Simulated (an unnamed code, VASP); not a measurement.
**Two plane-wave programs on SnO2**

Contents of POSCAR:

```
SnO2
1.0
    3.2305760000      0.0000000000      0.0000000000
   -1.6152880000      2.7977610000      0.0000000000
    0.0000000000      0.0000000000     10.7905620000
Sn O
2 4
Direct
    0.0000000000      0.0000000000      0.5000000000
    0.0000000000      0.0000000000      0.0000000000
    0.6666666667      0.3333333333      0.4058620000
    0.6666666667      0.3333333333      0.0941380000
    0.3333333333      0.6666666667      0.5941380000
    0.3333333333      0.6666666667      0.9058620000
```

The input INCAR.step1:

```
PREC = Accurate
ENCUT = 520
ISMEAR = 0
SIGMA = 0.01
LREAL = False
LASPH = True
NELM = 60
NBANDS = 35
GGA = PE
ALGO = Normal
EDIFF = 1E-4
LWAVE = True
LCHARG = False
```

INCAR.step2

```
PREC = Accurate
ENCUT = 520
EDIFF = 1E-7
ISMEAR = 0
SIGMA = 0.01
LREAL = False
LASPH = True
NELM = 60
ALGO = Normal
ISIF = 2
LWAVE = False
LCHARG = False
METAGGA = R2SCAN
LMIXTAU = True
NBANDS = 35
ISTART = 1
```

Contents of KPOINTS:

```
regular mesh
0
Gamma
  12 12 4
```

Input for the unnamed code:

```yaml
crystal:
  lattice:
    - [3.230576, 0.0, 0.0]
    - [-1.615288, 2.797761, 0.0]
    - [0.0, 0.0, 10.790562]
  atoms:
    - { symbol: Sn, position: [0.0, 0.0, 0.5] }
    - { symbol: Sn, position: [0.0, 0.0, 0.0] }
    - { symbol: O, position: [0.6666666666666666, 0.3333333333333333, 0.405862] }
    - { symbol: O, position: [0.6666666666666666, 0.3333333333333333, 0.094138] }
    - { symbol: O, position: [0.3333333333333333, 0.6666666666666666, 0.594138] }
    - { symbol: O, position: [0.3333333333333333, 0.6666666666666666, 0.905862] }
basis:
  ecutwfc: 530.0
kpoints:
  mp_grid:
    grid: [12, 12, 4]
hamiltonian:
  xc: r2scan
  pseudopotentials:
    kind: paw
scf:
  convergence:
    dr2_threshold: 1.0e-10
  occupations:
    method: fixed
output:
  forces: true
  stress: true
```

Alike in both runs: task single point; functional r2SCAN; k mesh 12 × 12 × 4; no spin polarisation.

```csv
,VASP,unnamed code
version,VASP 6.6.1,unnamed code
potentials or method,"VASP PAW PBE potentials, release 64 (Sn_d, O), cutoff 520 eV","plane waves, PAW"
occupations,"gaussian, width 0.01 eV",fixed
valence electrons in the cell,52,52
```

The unnamed code gave:

* pressure (GPa): -6.1
* traceless stress, the component that is largest in VASP (GPa): 2.18
* rms of the force components (eV/Å): 0.297

Q: Which values does VASP return?

A: Pressure (GPa): -5.3; traceless stress, the component that is largest in VASP (GPa): 1.71; rms of the force components (eV/Å): 0.260.

VASP's potentials were made for PBE, not for r2SCAN. Atom by atom the forces differ by 0.037 eV/Å (rms over components).
